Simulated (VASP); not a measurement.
# BaTiO3 (Amm2) in VASP: a series of runs

The runs below take BaTiO3 through single point, with r2SCAN+U.

Everything below comes from runs of VASP 6.6.1. Logs are shortened: lines on timing, memory, paths and dates and some standing lists are left out, and cuts for length are marked.

## (1) The cell of the first run

It takes space group Amm2 (No. 38, orthorhombic). Conventional cell: a = 3.915 Å, b = 5.571 Å, c = 5.696 Å, α = 90.00°, β = 90.00°, γ = 90.00°. Ba (site symmetry mm2) has 12 O at 2.77 to 2.90 Å and 8 Ti at 3.41 to 3.50 Å within 3.6 Å. Within 2.5 Å of Ti (site symmetry mm2) lie 6 O at 1.89 to 2.10 Å. O (site symmetry mm2) has 2 Ti at 1.96 Å within 2.6 Å. O (site symmetry m) has 2 Ti at 1.89 to 2.10 Å within 2.5 Å.

## (2) Single point, r2SCAN+U (strain -0.0200 x Voigt [1, 1, 0, 0, 0, 0])

POSCAR reads:

```
BaTiO3
1.0
    3.9152411434      0.0000000000      0.0000000000
    0.0000000000      2.7856271930      2.8480072467
    0.0000000000     -2.7856271930      2.8480072467
Ba Ti O
1 1 3
Direct
    0.0000000000      0.0044061013      0.0044061013
    0.5000000000      0.5135753574      0.5135753574
    0.0000000000      0.4947134011      0.4947134011
    0.5000000000      0.4954342955      0.9880908446
    0.5000000000      0.9880908446      0.4954342955
```

INCAR.step1 reads:

```
  ALGO = Normal
  EDIFF = 1E-4
  ENCUT = 520
  GGA = PE
  ISMEAR = 0
  LASPH = True
  LCHARG = False
  LDAU = True
  LDAUJ = 0 0 0
  LDAUL = -1 2 -1
  LDAUTYPE = 2
  LDAUU = 0 4 0
  LMAXMIX = 4
  LREAL = False
  LWAVE = True
  NBANDS = 28
  NELM = 150
  PREC = Accurate
  SIGMA = 0.05
```

INCAR.step2 reads:

```
  ALGO = Normal
  EDIFF = 1E-6
  ENCUT = 520
  ISIF = 2
  ISMEAR = 0
  ISTART = 1
  LASPH = True
  LCHARG = False
  LDAU = True
  LDAUJ = 0 0 0
  LDAUL = -1 2 -1
  LDAUPRINT = 1
  LDAUTYPE = 2
  LDAUU = 0 4 0
  LMAXMIX = 4
  LMIXTAU = True
  LREAL = False
  LWAVE = False
  METAGGA = R2SCAN
  NBANDS = 28
  NELM = 150
  PREC = Accurate
  SIGMA = 0.05
```

KPOINTS reads:

```
k-points
0
Gamma
  6 6 6
```

Potentials or basis: VASP PAW PBE potentials, release 64 (Ba_sv, Ti_sv, O).

Command:

```bash
> cat potpaw_PBE.64/Ba_sv/POTCAR potpaw_PBE.64/Ti_sv/POTCAR potpaw_PBE.64/O/POTCAR > POTCAR
> cp INCAR.step1 INCAR
> mpirun -np 1 vasp_std > vasp.out
> cp INCAR.step2 INCAR
> mpirun -np 1 vasp_std > vasp.out
```

OUTCAR:

```text
EDIFF = 1E-6
   ENCUT = 520
   ISIF = 2
   ISMEAR = 0
   ISTART = 1
   LASPH = True
   LREAL = False
   METAGGA = R2SCAN
   NELM = 150
   PREC = Accurate

 ion  position               nearest neighbor table
   1  0.000  0.004  0.004-   4 2.77   5 2.77   4 2.77   5 2.77   3 2.79   3 2.79   3 2.79   5 2.82
                             4 2.82   5 2.82   4 2.82   3 2.90   2 3.41   2 3.41   2 3.41   2 3.41
   2  0.500  0.514  0.514-   4 1.89   5 1.89   3 1.96   3 1.96   5 2.10   4 2.10   1 3.41   1 3.41
                             1 3.41   1 3.41   1 3.41   1 3.41   1 3.50   1 3.50
   3  0.000  0.495  0.495-   2 1.96   2 1.96   1 2.79   1 2.79   1 2.79   1 2.90
   4  0.500  0.495  0.988-   2 1.89   2 2.10   1 2.77   1 2.77   1 2.82   1 2.82
   5  0.500  0.988  0.495-   2 1.89   2 2.10   1 2.77   1 2.77   1 2.82   1 2.82

  LATTYP: Found a base centered orthorhombic cell.
 ALAT       =     5.5712543860
 B/A-ratio  =     1.0223935399
 C/A-ratio  =     0.7027575609

  Lattice vectors:

 A1 = (   0.0000000000,   2.7856271930,  -2.8480072467)
 A2 = (   0.0000000000,   2.7856271930,   2.8480072467)
 A3 = (   3.9152411434,   0.0000000000,   0.0000000000)

Analysis of symmetry for initial positions (statically):
=====================================================================
 Subroutine PRICEL returns:
 Original cell was already a primitive cell.

 Routine SETGRP: Setting up the symmetry group for a
 base centered orthorhombic supercell.

 Subroutine GETGRP returns: Found  4 space group operations
 (whereof  4 operations were pure point group operations)
 out of a pool of  8 trial point group operations.

The static configuration has the point symmetry C_2v.

Analysis of symmetry for dynamics (positions and initial velocities):
=====================================================================
 Subroutine PRICEL returns:
 Original cell was already a primitive cell.

 Routine SETGRP: Setting up the symmetry group for a
 base centered orthorhombic supercell.

 Subroutine GETGRP returns: Found  4 space group operations
 (whereof  4 operations were pure point group operations)
[... 161 lines left out ...]
  0.0000  0.0000 -0.0614  0.0000  0.2123

spin component  2

  0.1007  0.0000  0.0000  0.0000  0.0000
  0.0000  0.2445  0.0000  0.0000  0.0000
  0.0000  0.0000  0.1353  0.0000 -0.0614
  0.0000  0.0000  0.0000  0.1001  0.0000
  0.0000  0.0000 -0.0614  0.0000  0.2123

 occupancies and eigenvectors

  o =  0.1001  v =  0.0000  0.0000  0.0000  1.0000  0.0000  0.0000  0.0000  0.0000  0.0000  0.0000      0.0000  0.0000  0.0000  0.0000  0.0000  0.0000  0.0000  0.0000  0.0000  0.0000
  o =  0.1001  v =  0.0000  0.0000  0.0000  0.0000  0.0000  0.0000  0.0000  0.0000  1.0000  0.0000      0.0000  0.0000  0.0000  0.0000  0.0000  0.0000  0.0000  0.0000  0.0000  0.0000
  o =  0.1007  v =  1.0000  0.0000  0.0000  0.0000  0.0000  0.0000  0.0000  0.0000  0.0000  0.0000      0.0000  0.0000  0.0000  0.0000  0.0000  0.0000  0.0000  0.0000  0.0000  0.0000
  o =  0.1007  v =  0.0000  0.0000  0.0000  0.0000  0.0000  1.0000  0.0000  0.0000  0.0000  0.0000      0.0000  0.0000  0.0000  0.0000  0.0000  0.0000  0.0000  0.0000  0.0000  0.0000
  o =  0.1013  v =  0.0000  0.0000 -0.8750  0.0000 -0.4840  0.0000  0.0000  0.0000  0.0000  0.0000      0.0000  0.0000  0.0000  0.0000  0.0000  0.0000  0.0000  0.0000  0.0000  0.0000
  o =  0.1013  v =  0.0000  0.0000  0.0000  0.0000  0.0000  0.0000  0.0000 -0.8750  0.0000 -0.4840      0.0000  0.0000  0.0000  0.0000  0.0000  0.0000  0.0000  0.0000  0.0000  0.0000
  o =  0.2445  v =  0.0000  0.0000  0.0000  0.0000  0.0000  0.0000  1.0000  0.0000  0.0000  0.0000      0.0000  0.0000  0.0000  0.0000  0.0000  0.0000  0.0000  0.0000  0.0000  0.0000
  o =  0.2445  v =  0.0000  1.0000  0.0000  0.0000  0.0000  0.0000  0.0000  0.0000  0.0000  0.0000      0.0000  0.0000  0.0000  0.0000  0.0000  0.0000  0.0000  0.0000  0.0000  0.0000
  o =  0.2463  v =  0.0000  0.0000 -0.4840  0.0000  0.8750  0.0000  0.0000  0.0000  0.0000  0.0000      0.0000  0.0000  0.0000  0.0000  0.0000  0.0000  0.0000  0.0000  0.0000  0.0000
  o =  0.2463  v =  0.0000  0.0000  0.0000  0.0000  0.0000  0.0000  0.0000 -0.4840  0.0000  0.8750      0.0000  0.0000  0.0000  0.0000  0.0000  0.0000  0.0000  0.0000  0.0000  0.0000

 number of electron      40.0000005 magnetization

 Free energy of the ion-electron system (eV)
  ---------------------------------------------------
  ext. energy  EPLUGINS =         0.00000000
  ---------------------------------------------------
  free energy    TOTEN  =       -71.49404900 eV

  energy without entropy =      -71.49404900  energy(sigma->0) =      -71.49404900

 E-fermi :   4.1537     XC(G=0): -12.0973

 val. band max:        3.9255322705   @ k =   0.5000   0.5000   0.5000
 cond. band min:       6.8167027140   @ k =   0.0000   0.0000   0.0000
 fundamental gap:      2.8911704435
 Fermi energy:         4.1536658299

 k-point     1 :       0.0000    0.0000    0.0000
  band No.  band energies     occupation
      1     -55.7168      2.00000
      2     -30.8774      2.00000
      3     -30.8587      2.00000
      4     -30.8491      2.00000
      5     -21.5170      2.00000
      6     -14.0734      2.00000
[... 733 lines left out ...]
     27      12.9488      0.00000
     28      13.3683      0.00000

 [... further k-points ...]

------------------------ aborting loop because EDIFF is reached ----------------------------------------

  FORCE on cell =-STRESS in cart. coord.  units (eV):
  Direction    XX          YY          ZZ          XY          YZ          ZX
  --------------------------------------------------------------------------------------
  -------------------------------------------------------------------------------------
  Total        5.4086526      5.6405532      3.3113464      0.0000000      0.0000000      0.0000000
  in kB      139.4912846    145.4720942     85.4009308      0.0000000      0.0000000      0.0000000
  external PRESSURE =     123.4547699 kB  Pullay stress =       0.0000000 kB

 VOLUME and BASIS-vectors are now :
 -----------------------------------------------------------------------------
  energy-cutoff  :      520.00
  volume of cell :       62.12
      direct lattice vectors                 reciprocal lattice vectors
     3.915241143  0.000000000  0.000000000     0.255412110  0.000000000  0.000000000
     0.000000000  2.785627193  2.848007247     0.000000000  0.179492791  0.175561351
     0.000000000 -2.785627193  2.848007247     0.000000000 -0.179492791  0.175561351

 POSITION                                       TOTAL-FORCE (eV/Angst)
 -----------------------------------------------------------------------------------
      0.00000      0.00000      0.02510         0.000000      0.000000     -0.037845
      1.95762      0.00000      2.92533         0.000000      0.000000     -0.747127
      0.00000      0.00000      2.81789         0.000000      0.000000     -0.057384
      1.95762     -1.37236      4.22509         0.000000     -0.446711      0.421178
      1.95762      1.37236      4.22509         0.000000      0.446711      0.421178
 -----------------------------------------------------------------------------------
    total drift:                                0.000000      0.000001      0.004148

  FREE ENERGIE OF THE ION-ELECTRON SYSTEM (eV)
  ---------------------------------------------------
  free  energy   TOTEN  =       -71.4940490004 eV

  energy  without entropy=      -71.4940490004  energy(sigma->0) =      -71.49404900
```

Wall time 2.5 min (1 thread of Intel Xeon 6975P-C (Granite Rapids), shared host); peak memory 0.23 GiB.

Results:

| Quantity | Value |
| --- | --- |
| Free energy | -71.4940 eV |
| Pressure | 12.3 GPa |
| Largest force | 0.747 eV/Å |
| Band gap on the k mesh | 2.89 eV (least direct gap 3.13 eV) |

Forces in eV/Å, atoms in the order of the input:
```
Ba   0.000  0.000 -0.038
Ti   0.000  0.000 -0.747
O    0.000  0.000 -0.057
O    0.000 -0.447  0.421
O    0.000  0.447  0.421
```

Eigenvalues of the final occupation matrices:
```tsv
site	spin	trace	eigenvalues
site 2 d	1	0.79	0.10 0.10 0.10 0.24 0.25
site 2 d	2	0.79	0.10 0.10 0.10 0.24 0.25
```

Caveat: the cell differs from its parent crystal (strain -0.0200 x Voigt [1, 1, 0, 0, 0, 0]); the stress differs along the axes, from 9 to 15 GPa; the PAW data sets were made with another functional, which shifts forces and pressure a little; spin-orbit coupling is left out, which moves the levels of the heavy elements.

## (3) Single point, r2SCAN+U (strain -0.0100 x Voigt [1, 1, 0, 0, 0, 0])

POSCAR, as its differences from that of step 2:

```diff
@@ -2,5 +2,5 @@
 1.0
-    3.9152411434      0.0000000000      0.0000000000
-    0.0000000000      2.7856271930      2.8480072467
-    0.0000000000     -2.7856271930      2.8480072467
+    3.9551925837      0.0000000000      0.0000000000
+    0.0000000000      2.8140519602      2.8480072467
+    0.0000000000     -2.8140519602      2.8480072467
 Ba Ti O
```

INCAR.step1 reads:

```
SYSTEM = BaTiO3
ALGO     = Normal         ! electronic algorithm
EDIFF    = 1E-4           ! SCF threshold, eV
ENCUT    = 520            ! plane-wave cutoff, eV
GGA      = PE             ! functional
ISMEAR   = 0              ! smearing method
LASPH    = .True.         ! aspherical terms in the spheres
LCHARG   = .False.        ! write CHGCAR
LDAU     = .True.         ! DFT+U
LDAUJ    = 0 0 0        
LDAUL    = -1 2 -1        ! shell
LDAUTYPE = 2            
LDAUU    = 0 4 0          ! U, eV
LMAXMIX  = 4              ! l up to which the mixer works
LREAL    = .False.        ! projectors in reciprocal space
LWAVE    = .True.         ! write WAVECAR
NBANDS   = 28             ! bands
NELM     = 150            ! most SCF steps
PREC     = Accurate       ! precision mode
SIGMA    = 0.05           ! smearing width, eV
```

INCAR.step2 reads:

```
SYSTEM = BaTiO3
ALGO     = Normal         ! electronic algorithm
EDIFF    = 1E-6           ! SCF threshold, eV
ENCUT    = 520            ! plane-wave cutoff, eV
ISIF     = 2              ! what is computed and relaxed
ISMEAR   = 0              ! smearing method
ISTART   = 1            
LASPH    = .True.         ! aspherical terms in the spheres
LCHARG   = .False.        ! write CHGCAR
LDAU     = .True.         ! DFT+U
LDAUJ    = 0 0 0        
LDAUL    = -1 2 -1        ! shell
LDAUPRINT= 1            
LDAUTYPE = 2            
LDAUU    = 0 4 0          ! U, eV
LMAXMIX  = 4              ! l up to which the mixer works
LMIXTAU  = .True.       
LREAL    = .False.        ! projectors in reciprocal space
LWAVE    = .False.        ! write WAVECAR
METAGGA  = R2SCAN         ! meta-GGA
NBANDS   = 28             ! bands
NELM     = 150            ! most SCF steps
PREC     = Accurate       ! precision mode
SIGMA    = 0.05           ! smearing width, eV
```

KPOINTS reads:

```
k-points
0
Gamma
  6 6 6
  0 0 0
```

Potentials or basis: VASP PAW PBE potentials, release 64 (Ba_sv, Ti_sv, O).

Command:

```bash
> cat potpaw_PBE.64/Ba_sv/POTCAR potpaw_PBE.64/Ti_sv/POTCAR potpaw_PBE.64/O/POTCAR > POTCAR
> cp INCAR.step1 INCAR
> mpirun -np 1 vasp_std > vasp.out
> cp INCAR.step2 INCAR
> mpirun -np 1 vasp_std > vasp.out
```

Run time: 2.5 min. Hardware: 1 thread of Intel Xeon 6975P-C (Granite Rapids), shared host; peak memory 0.23 GiB.

Results (log left out):

| Property | Result |
| --- | --- |
| Free energy | -71.5871 eV |
| Pressure | 7.9 GPa |
| Largest force | 0.633 eV/Å |
| Band gap on the k mesh | 2.87 eV (least direct gap 3.14 eV) |

Forces on the atoms (eV/Å):
```
Ba   0.000  0.000 -0.029
Ti   0.000  0.000 -0.633
O    0.000  0.000 -0.023
O    0.000 -0.356  0.343
O    0.000  0.356  0.343
```

Stress tensor (GPa, compression positive):
```
8.54 0.00 0.00
0.00 9.06 0.00
0.00 0.00 6.05
```

Levels at points of the mesh, in eV from the valence-band top:
```csv
k point,band 16,band 17,band 18,band 19,band 20,band 21,band 22,band 23,band 24,band 25
"(0.00, 0.00, 0.00)",-1.24,-1.16,-0.36,-0.31,-0.28,2.87,2.97,2.98,4.54,4.55
"(0.50, 0.00, 0.00)",-2.09,-1.72,-1.69,-1.04,-0.91,3.15,4.52,4.56,4.60,6.45
"(0.00, 0.50, 0.00)",-1.98,-1.77,-1.69,-0.90,-0.84,3.09,4.52,4.52,4.54,6.50
"(0.50, 0.50, 0.00)",-2.68,-1.92,-0.91,-0.90,-0.09,4.55,4.61,5.01,5.25,8.31
"(0.00, 0.50, 0.50)",-2.63,-1.89,-0.97,-0.91,-0.18,4.53,4.56,4.95,5.42,8.20
"(0.50, 0.50, 0.50)",-2.33,-2.29,-0.09,-0.01,0.00,5.19,5.23,5.26,7.22,7.39
```

Eigenvalues of the final occupation matrices:
```tsv
site	spin	trace	eigenvalues
site 2 d	1	0.78	0.10 0.10 0.10 0.24 0.24
site 2 d	2	0.78	0.10 0.10 0.10 0.24 0.24
```

Caveat: the cell differs from its parent crystal (strain -0.0100 x Voigt [1, 1, 0, 0, 0, 0]); the cell stands under pressure; the PAW data sets were made with another functional, which shifts forces and pressure a little; spin-orbit coupling is left out, which moves the levels of the heavy elements.

## (4) Single point, r2SCAN+U (strain +0.0050 x Voigt [1, 1, 0, 0, 0, 0])

POSCAR, as its differences from that of step 3:

```diff
@@ -2,5 +2,5 @@
 1.0
-    3.9551925837      0.0000000000      0.0000000000
-    0.0000000000      2.8140519602      2.8480072467
-    0.0000000000     -2.8140519602      2.8480072467
+    4.0151197440      0.0000000000      0.0000000000
+    0.0000000000      2.8566891111      2.8480072467
+    0.0000000000     -2.8566891111      2.8480072467
 Ba Ti O
```

INCAR.step1 reads:

```
  PREC = Accurate
  ENCUT = 520
  ISMEAR = 0
  SIGMA = 0.05
  LREAL = F
  LASPH = T
  NELM = 150
  LMAXMIX = 4
  LDAU = T
  LDAUTYPE = 2
  LDAUL = -1 2 -1
  LDAUU = 0 4 0
  LDAUJ = 0 0 0
  NBANDS = 28
  GGA = PE
  ALGO = Normal
  EDIFF = 1E-4
  LWAVE = T
  LCHARG = F
```

INCAR.step2 reads:

```
  PREC = Accurate
  ENCUT = 520
  EDIFF = 1E-7
  ISMEAR = 0
  SIGMA = 0.05
  LREAL = F
  LASPH = T
  NELM = 150
  ALGO = Normal
  ISIF = 2
  LWAVE = F
  LCHARG = T
  LMAXMIX = 4
  LDAU = T
  LDAUTYPE = 2
  LDAUL = -1 2 -1
  LDAUU = 0 4 0
  LDAUJ = 0 0 0
  LDAUPRINT = 1
  METAGGA = R2SCAN
  LMIXTAU = T
  LELF = T
  LVHAR = T
  NBANDS = 28
  ISTART = 1
```

KPOINTS reads:

```
regular mesh
0
Gamma
  6 6 6
```

Command:

```bash
> cat potpaw_PBE.64/Ba_sv/POTCAR potpaw_PBE.64/Ti_sv/POTCAR potpaw_PBE.64/O/POTCAR > POTCAR
> cp INCAR.step1 INCAR
> mpirun -np 1 vasp_std > vasp.out
> cp INCAR.step2 INCAR
> mpirun -np 1 vasp_std > vasp.out
```

It took 3.3 min on 1 thread of Intel Xeon 6975P-C (Granite Rapids), shared host; peak memory 0.24 GiB.

The run converged. Its results:

| Property | Result |
| --- | --- |
| Free energy | -71.6513 eV |
| Pressure | 2.0 GPa |
| Largest force | 0.466 eV/Å |
| Band gap on the k mesh | 2.81 eV (least direct gap 3.14 eV) |

Forces on the atoms (eV/Å):
```
Ba   0.000  0.000 -0.018
Ti   0.000  0.000 -0.466
O    0.000  0.000  0.019
O    0.000 -0.224  0.232
O    0.000  0.224  0.232
```

Stress tensor (GPa, compression positive):
```
1.51 0.00 0.00
0.00 1.70 0.00
0.00 0.00 2.77
```

Levels at points of the mesh, in eV from the valence-band top:
```tsv
k point	band 18	band 19	band 20	band 21	band 22	band 23
(0.00, 0.00, 0.00)	-0.34	-0.34	-0.33	2.81	2.84	2.90
(0.50, 0.00, 0.00)	-1.59	-0.97	-0.97	3.05	4.32	4.32
(0.00, 0.50, 0.00)	-1.68	-0.89	-0.84	2.98	4.30	4.36
(0.50, 0.50, 0.00)	-0.95	-0.94	-0.09	4.39	4.39	4.81
(0.00, 0.50, 0.50)	-0.91	-0.90	-0.16	4.38	4.39	4.78
(0.50, 0.50, 0.50)	-0.07	-0.02	0.00	4.98	5.00	5.05
```

Eigenvalues of the final occupation matrices:
```
    site  spin  trace               eigenvalues
site 2 d     1   0.76  0.10 0.10 0.10 0.23 0.24
site 2 d     2   0.76  0.10 0.10 0.10 0.23 0.24
```

Caveat: the cell differs from its parent crystal (strain +0.0050 x Voigt [1, 1, 0, 0, 0, 0]); the PAW data sets were made with another functional, which shifts forces and pressure a little; spin-orbit coupling is left out, which moves the levels of the heavy elements. A k mesh can miss the band edges.

## (5) Overview

```tsv
cell	gap on the mesh (eV)	pressure (GPa)	largest force (eV/Å)
a = 3.915, b = 3.984, c = 3.984 Å, angles 88.7, 90.0, 90.0°, 5 atoms	2.89	12.3	0.75
a = 3.955, b = 4.004, c = 4.004 Å, angles 89.3, 90.0, 90.0°, 5 atoms	2.87	7.9	0.63
a = 4.015, b = 4.034, c = 4.034 Å, angles 90.2, 90.0, 90.0°, 5 atoms	2.81	2.0	0.47
```

Alike in all rows: task single point; level r2SCAN+U; potentials or basis VASP PAW PBE potentials, release 64 (Ba_sv, Ti_sv, O); no spin polarisation; Ti d U = 4.0 eV; k mesh 6 × 6 × 6; cutoff (eV) 520; smearing gaussian 0.05 eV.

Caveats: the PAW data sets were made with another functional, which shifts forces and pressure a little; spin-orbit coupling is left out, which moves the levels of the heavy elements; the stress differs along the axes, from 9 to 15 GPa (at least some runs); the cell stands under pressure (at least some runs).

Absolute energies hang on the potentials; compare differences alone.
